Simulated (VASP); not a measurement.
Set up this calculation in VASP 6.6.1, as the native input.

- Task: single point
- Functional: HSE06
- Potentials or basis: VASP PAW PBE potentials, release 64 (Ge_d, Si)
- Cutoff: 410 eV
- k mesh: 2 × 2 × 2
- Occupations: fermi-dirac, width 0.02 eV
- Spin: no spin polarisation
- Dipole correction: no
- Grid for exact exchange (PRECFOCK): Normal
- Further INCAR settings: ALGO = Normal; EDIFF = 1e-06; NBANDS = 26
- Share of exact exchange: 0.25
- Screening parameter: 0.2079 1/Å

Crystal: SiGe.

```xyz
4
Lattice="4.1813 0.0000 0.0000 -2.0906 3.6211 0.0000 0.0000 0.0000 5.5207" Properties=species:S:1:pos:R:3 pbc="T T T"
Ge    0.0000    2.4141    1.3802
Ge    2.0906    1.2070    4.1405
Si    2.0906    1.2070    1.3802
Si    0.0000    2.4141    4.1405
```

These files were run (other wordings do the same):

POSCAR

```
SiGe
1.0
    4.1812584869      0.0000000000      0.0000000000
   -2.0906292435      3.6210760695      0.0000000000
    0.0000000000      0.0000000000      5.5207042643
Ge Si
2 2
Direct
    0.3333333333      0.6666666667      0.2500000000
    0.6666666667      0.3333333333      0.7500000000
    0.6666666667      0.3333333333      0.2500000000
    0.3333333333      0.6666666667      0.7500000000
```

INCAR.step1

```
PREC     = Accurate       # precision mode
ENCUT    = 410            # plane-wave cutoff, eV
EDIFF    = 1E-5           # SCF threshold, eV
ISMEAR   = -1             # smearing method
SIGMA    = 0.02           # smearing width, eV
LREAL    = False          # projectors in reciprocal space
LASPH    = True           # aspherical terms in the spheres
NELM     = 120            # most SCF steps
ALGO     = Normal         # electronic algorithm
ISIF     = 2              # what is computed and relaxed
LWAVE    = True           # write WAVECAR
LCHARG   = False          # write CHGCAR
GGA      = PE             # functional
NBANDS   = 26             # bands
GGA_COMPAT= False
```

INCAR.step2

```
PREC     = Accurate       # precision mode
ENCUT    = 410            # plane-wave cutoff, eV
EDIFF    = 1E-6           # SCF threshold, eV
ISMEAR   = -1             # smearing method
SIGMA    = 0.02           # smearing width, eV
LREAL    = False          # projectors in reciprocal space
LASPH    = True           # aspherical terms in the spheres
NELM     = 120            # most SCF steps
ALGO     = Normal         # electronic algorithm
ISIF     = 2              # what is computed and relaxed
LWAVE    = False          # write WAVECAR
LCHARG   = False          # write CHGCAR
GGA      = PE             # functional
LHFCALC  = True           # exact exchange
HFSCREEN = 0.2079         # screening, 1/A
PRECFOCK = Normal       
ISTART   = 1            
NBANDS   = 26             # bands
GGA_COMPAT= False
```

KPOINTS

```
regular mesh
0
Gamma
  2 2 2
```

Potentials or basis: VASP PAW PBE potentials, release 64 (Ge_d, Si).

Run with:

```sh
$ cat potpaw_PBE.64/Ge_d/POTCAR potpaw_PBE.64/Si/POTCAR > POTCAR
$ cp INCAR.step1 INCAR
$ mpirun -np 1 vasp_std > vasp.out
$ cp INCAR.step2 INCAR
$ mpirun -np 1 vasp_std > vasp.out
```

Results of the run:

| Property | Result |
| --- | --- |
| Pressure | 2.5 GPa |
| Band gap on the k mesh | zero (bands 18 and 19 overlap by 1.21 eV) |

Caveat: the k points lie up to 0.87 Å⁻¹ apart, too coarse for converged energies and pressures of a metal; the PAW data sets were made with another functional, which shifts forces and pressure a little.

Run time: 79 s on 1 thread of Intel(R) Xeon(R) 6975P-C (Granite Rapids) (shared host), peak memory 0.28 GiB.
